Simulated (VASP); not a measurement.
# Ni (Im-3m) in VASP: notebook

Ni is run at these levels: PBE; tasks: electric field gradients.

Everything below comes from runs of VASP 6.6.1. Logs are shortened: lines on timing, memory, paths and dates and some standing lists are left out, and cuts for length are marked.

**1. The cell of the first run**

The structure is cubic, space group Im-3m (No. 229). Conventional cell: a = 2.820 Å, b = 2.820 Å, c = 2.820 Å, α = 90.00°, β = 90.00°, γ = 90.00°. Within 3.2 Å of Ni (site symmetry m-3m) lie 14 Ni at 2.44 to 2.82 Å.

**2. Electric field gradients, PBE, collinear spin, ferromagnetic start (volume scaled by 1.02)**

INCAR reads:

```
ALGO     = Normal         # electronic algorithm
EDIFF    = 1E-8           # SCF threshold, eV
ENCUT    = 520            # plane-wave cutoff, eV
GGA      = PE             # functional
ISIF     = 2              # what is computed and relaxed
ISMEAR   = -1             # smearing method
ISPIN    = 2              # spin polarisation
LASPH    = True           # aspherical terms in the spheres
LCHARG   = False          # write CHGCAR
LEFG     = True         
LMAXMIX  = 4              # l up to which the mixer works
LORBIT   = 11             # projections on sites
LREAL    = False          # projectors in reciprocal space
LWAVE    = False          # write WAVECAR
MAGMOM   = 1.5            # initial moments
NBANDS   = 15             # bands
NELM     = 150            # most SCF steps
PREC     = Accurate       # precision mode
SIGMA    = 0.08           # smearing width, eV
```

KPOINTS reads:

```
k-points
0
Gamma
  18 18 18
```

POSCAR reads:

```
Ni
1.0
   -1.4101977278      1.4101977278      1.4101977278
    1.4101977278     -1.4101977278      1.4101977278
    1.4101977278      1.4101977278     -1.4101977278
Ni
1
Direct
    0.0000000000      0.0000000000      0.0000000000
```

Potentials or basis: VASP PAW PBE potentials, release 64 (Ni).

On the command line:

```
$ cat potpaw_PBE.64/Ni/POTCAR > POTCAR
$ mpirun -np 1 vasp_std > vasp.out
```

OUTCAR:

```text
EDIFF = 1E-8
   ENCUT = 520
   GGA = PE
   ISIF = 2
   ISMEAR = -1
   ISPIN = 2
   LASPH = True
   LORBIT = 11
   LREAL = False
   NELM = 150
   PREC = Accurate

 ion  position               nearest neighbor table
   1  0.000  0.000  0.000-

  LATTYP: Found a body centered cubic cell.
 ALAT       =     2.8203954556

  Lattice vectors:

 A1 = (  -1.4101977278,   1.4101977278,   1.4101977278)
 A2 = (   1.4101977278,  -1.4101977278,   1.4101977278)
 A3 = (   1.4101977278,   1.4101977278,  -1.4101977278)

Analysis of symmetry for initial positions (statically):
=====================================================================
 Subroutine PRICEL returns:
 Original cell was already a primitive cell.

 Routine SETGRP: Setting up the symmetry group for a
 body centered cubic supercell.

 Subroutine GETGRP returns: Found 48 space group operations
 (whereof 48 operations were pure point group operations)
 out of a pool of 48 trial point group operations.

The static configuration has the point symmetry O_h .

Analysis of symmetry for dynamics (positions and initial velocities):
=====================================================================
 Subroutine PRICEL returns:
 Original cell was already a primitive cell.

 Routine SETGRP: Setting up the symmetry group for a
 body centered cubic supercell.

 Subroutine GETGRP returns: Found 48 space group operations
 (whereof 48 operations were pure point group operations)
 out of a pool of 48 trial point group operations.

The dynamic configuration has the point symmetry O_h .

Analysis of structural, dynamic, and magnetic symmetry:
=====================================================================
 Subroutine PRICEL returns:
 Original cell was already a primitive cell.

 Routine SETGRP: Setting up the symmetry group for a
 body centered cubic supercell.

 Subroutine GETGRP returns: Found 48 space group operations
 (whereof 48 operations were pure point group operations)
 out of a pool of 48 trial point group operations.

The overall configuration has the point symmetry O_h .

 Subroutine INISYM returns: Found 48 space group operations
 (whereof 48 operations are pure point group operations),
 and found     1 'primitive' translations

----------------------------------------------------------------------------------------

                                     Primitive cell

  volume of cell :      11.2176

  direct lattice vectors                    reciprocal lattice vectors
    -1.410197728  1.410197728  1.410197728     0.000000000  0.354560208  0.354560208
     1.410197728 -1.410197728  1.410197728     0.354560208  0.000000000  0.354560208
     1.410197728  1.410197728 -1.410197728     0.354560208  0.354560208  0.000000000

  length of vectors
     2.442534113  2.442534113  2.442534113     0.501423855  0.501423855  0.501423855

  position of ions in fractional coordinates (direct lattice)
     0.000000000  0.000000000  0.000000000

  ion indices of the primitive-cell ions
   primitive index   ion index
                 1           1

----------------------------------------------------------------------------------------

 KPOINTS: k-points

Automatic generation of k-mesh.
 Grid dimensions read from file:
 generate k-points for:   18   18   18

 Generating k-lattice:

  Cartesian coordinates                     Fractional coordinates (reciprocal lattice)
     0.000000000  0.019697789  0.019697789     0.055555556  0.000000000  0.000000000
     0.019697789  0.000000000  0.019697789     0.000000000  0.055555556  0.000000000
     0.019697789  0.019697789  0.000000000     0.000000000  0.000000000  0.055555556

  Length of vectors
     0.027856881  0.027856881  0.027856881

  Shift w.r.t. Gamma in fractional coordinates (k-lattice)
     0.000000000  0.000000000  0.000000000

 Subroutine IBZKPT returns following result:
 ===========================================
[... 64 lines left out ...]
   EFERMI_NEDOS =   21; number of points for ismear=-14 and -15
   IALGO  =     38    algorithm
   IMIX   =      4    mixing-type and parameters
     AMIX     =   0.40;   BMIX     =  1.00
     AMIX_MAG =   1.60;   BMIX_MAG =  1.00
  volume/ion in A,a.u.               =      11.22        75.70
  Fermi-wavevector in a.u.,A,eV,Ry     =   1.575584  2.977422 33.775975  2.482464
  Thomas-Fermi vector in A             =   2.676546
   LORBIT       =     11    0 simple, 1 ext, 2 COOP (PROOUT), +10 PAW based schemes
   GGA     = PE    functional components
   LHFCALC =     F    Hartree Fock is set to
   AEXX    =    0.0000 exact exchange contribution
   IVDW    =     0    specifies the selected vdW correction
   LEPSILON=     F    determine dielectric tensor
   LRPA    =     F    only Hartree local field effects (RPA)
 spin polarized calculation
  energy-cutoff  :      520.00
  volume of cell :       11.22
 maximum number of plane-waves:       321
   NGX =  9   NGY =  9   NGZ =  9

 number of electron      10.0000000 magnetization       1.5000000

 number of electron       9.9999984 magnetization       0.5625284

 Free energy of the ion-electron system (eV)
  ---------------------------------------------------
  ext. energy  EPLUGINS =         0.00000000
  ---------------------------------------------------
  free energy    TOTEN  =        -5.39087379 eV

  energy without entropy =       -5.35311938  energy(sigma->0) =       -5.37199658

 E-fermi :   8.8408     XC(G=0): -13.0715

 val. band max:        8.8395005422   @ k =   0.3889   0.1111   0.0000
 cond. band min:       8.8415424254   @ k =  -0.2778   0.3889   0.0556
 fundamental gap:      0.0020418833
 Fermi energy:         8.8407913667

 spin component 1

 k-point     1 :       0.0000    0.0000    0.0000
  band No.  band energies     occupation
      1       0.1484      1.00000
      2       6.6117      1.00000
      3       6.6117      1.00000
      4       6.6117      1.00000
      5       7.9518      0.99999
      6       7.9518      0.99999
      7      34.9680      0.00000
      8      34.9680      0.00000
      9      34.9680      0.00000
     10      39.6569      0.00000
     11      39.6569      0.00000
     12      40.3480      0.00000
     13      40.3480      0.00000
     14      40.3480      0.00000
[... 403 lines left out ...]
      4       7.8480      1.00000
      5       8.2640      0.99926
      6      10.0781      0.00000
      7      16.0428      0.00000
      8      24.7913      0.00000
      9      28.0941      0.00000
     10      33.8966      0.00000
     11      38.4356      0.00000
     12      42.1270      0.00000
     13      47.4117      0.00000
     14      51.0790      0.00000
     15      54.7047      0.00000

 [... further k-points ...]

 spin component 2

 k-point     1 :       0.0000    0.0000    0.0000
  band No.  band energies     occupation
      1       0.1323      1.00000
      2       7.2808      1.00000
      3       7.2808      1.00000
      4       7.2808      1.00000
      5       8.4645      0.99102
      6       8.4645      0.99102
      7      34.8599      0.00000
      8      34.8599      0.00000
      9      34.8599      0.00000
     10      39.5837      0.00000
     11      39.5837      0.00000
     12      40.5348      0.00000
     13      40.5348      0.00000
     14      40.5348      0.00000
[... 403 lines left out ...]
      4       8.4241      0.99456
      5       8.8395      0.50403
      6      10.4744      0.00000
      7      16.3193      0.00000
      8      24.8607      0.00000
      9      28.1413      0.00000
     10      33.9505      0.00000
     11      38.5085      0.00000
     12      42.1073      0.00000
     13      47.5139      0.00000
     14      51.1113      0.00000
     15      55.6932      0.00000

 [... further k-points ...]

------------------------ aborting loop because EDIFF is reached ----------------------------------------

  FORCE on cell =-STRESS in cart. coord.  units (eV):
  Direction    XX          YY          ZZ          XY          YZ          ZX
  --------------------------------------------------------------------------------------
  -------------------------------------------------------------------------------------
  Total       -0.2516989     -0.2516989     -0.2516989     -0.0000000     -0.0000000      0.0000000
  in kB      -35.9494157    -35.9494157    -35.9494157     -0.0000000     -0.0000000      0.0000000
  external PRESSURE =     -35.9494157 kB  Pullay stress =       0.0000000 kB

 VOLUME and BASIS-vectors are now :
 -----------------------------------------------------------------------------
  energy-cutoff  :      520.00
  volume of cell :       11.22
      direct lattice vectors                 reciprocal lattice vectors
    -1.410197728  1.410197728  1.410197728     0.000000000  0.354560208  0.354560208
     1.410197728 -1.410197728  1.410197728     0.354560208  0.000000000  0.354560208
     1.410197728  1.410197728 -1.410197728     0.354560208  0.354560208  0.000000000

 POSITION                                       TOTAL-FORCE (eV/Angst)
 -----------------------------------------------------------------------------------
      0.00000      0.00000      0.00000         0.000000     -0.000000     -0.000000
 -----------------------------------------------------------------------------------
    total drift:                                0.000000      0.000000      0.000000

  FREE ENERGIE OF THE ION-ELECTRON SYSTEM (eV)
  ---------------------------------------------------
  free  energy   TOTEN  =        -5.3908737876 eV

  energy  without entropy=       -5.3531193805  energy(sigma->0) =       -5.37199658

 Electric field gradients (V/A^2)
---------------------------------------------------------------------
 ion       V_xx      V_yy      V_zz      V_xy      V_xz      V_yz
---------------------------------------------------------------------
   1      -0.000    -0.000    -0.000    -0.004    -0.004    -0.004
---------------------------------------------------------------------

 Electric field gradients after diagonalization (V/A^2)
 (convention: |V_zz| > |V_xx| > |V_yy|)
----------------------------------------------------------------------
 ion       V_xx      V_yy      V_zz     asymmetry (V_yy - V_xx)/ V_zz
----------------------------------------------------------------------
   1       0.004     0.004    -0.007       0.000
----------------------------------------------------------------------

           NMR quadrupolar parameters

 Cq : quadrupolar parameter    Cq=e*Q*V_zz/h
 eta: asymmetry parameters     (V_yy - V_xx)/ V_zz
 Q  : nuclear electric quadrupole moment in mb (millibarn)
----------------------------------------------------------------------
 ion       Cq(MHz)       eta       Q (mb)
----------------------------------------------------------------------
   1      -0.000       0.000       1.000
----------------------------------------------------------------------

 total charge

# of ion       s       p       d       tot
------------------------------------------
    1        0.479   0.463   8.319   9.262

 magnetization (x)

# of ion       s       p       d       tot
------------------------------------------
    1       -0.004  -0.017   0.594   0.573
```

Run time: 62 s. Hardware: 1 thread of Intel Xeon 6975P-C, shared host; peak memory 0.16 GiB.

What came out:

- Free energy: -5.3909 eV
- Pressure: -3.6 GPa
- Net moment: 0.56 μB per cell
- Site moments: Ni +0.57 μB
- Valence electrons inside the program's atomic spheres: Ni 9.26

Caveat: without QUAD_EFG the Cq values of the log hold for a quadrupole moment of 1 mb, not for the nuclei.

(Part 1 of 2 ends here.)
